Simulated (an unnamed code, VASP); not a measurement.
## One calculation of YN, two programs

```
CELL_PARAMETERS angstrom
3.35182 0.00000 0.00000
-1.67591 2.90276 0.00000
0.00000 0.00000 5.82423
ATOMIC_POSITIONS crystal
Y 0.66667 0.33333 0.75000
Y 0.33333 0.66667 0.25000
N 0.00000 0.00000 0.00000
N 0.00000 0.00000 0.50000
```

Alike in both runs: functional PBEsol; k mesh 6 × 6 × 4; occupations gaussian, width 0.1 eV; no spin polarisation.

The unnamed code relaxed the structure, and its values are those at the end. VASP's run is a single point on that final structure, the one shown.

|  | VASP | unnamed code |
| --- | --- | --- |
| version | VASP 6.6.1 | unnamed code |
| potentials or method | VASP PAW PBE potentials, release 64 (Y_sv, N), cutoff 600 eV | scalar-relativistic, plane waves, PAW |
| valence electrons in the cell | 32 | 32 |

```tsv
	VASP	unnamed code	unnamed code less VASP
gap on the k mesh at the Fermi level (eV)	none	none	-
pressure (GPa)	0.1	0.3	+0.23
```

VASP's potentials were made for PBE, not for PBEsol. A gap of «none» marks a metal or a gap that the smearing closes. The unnamed code's warnings: structure snapped to symmetry.

The k mesh is coarse, so the values compare programs but aren't converged.

Time and hardware:

|  | unnamed code | VASP |
| --- | --- | --- |
| wall time | 15 s | not given |
| run on | 1 thread | 1 core |
| processor | AMD EPYC 7R43 (Zen 3) | Intel Xeon Platinum 8259CL (Skylake/Cascade Lake) |
| launch command | `dft run input.yaml --threads 1 --pin off --max-ram 2560MiB --backend cpu --events-out ev --progress --plain --runs-dir out` | `mpirun -np 1 vasp_std > vasp.out` |

Each time is that of a single run on a host shared with other jobs, which can slow it. The unnamed code's time covers its whole relaxation, of 5 steps. The unnamed code was a development build.
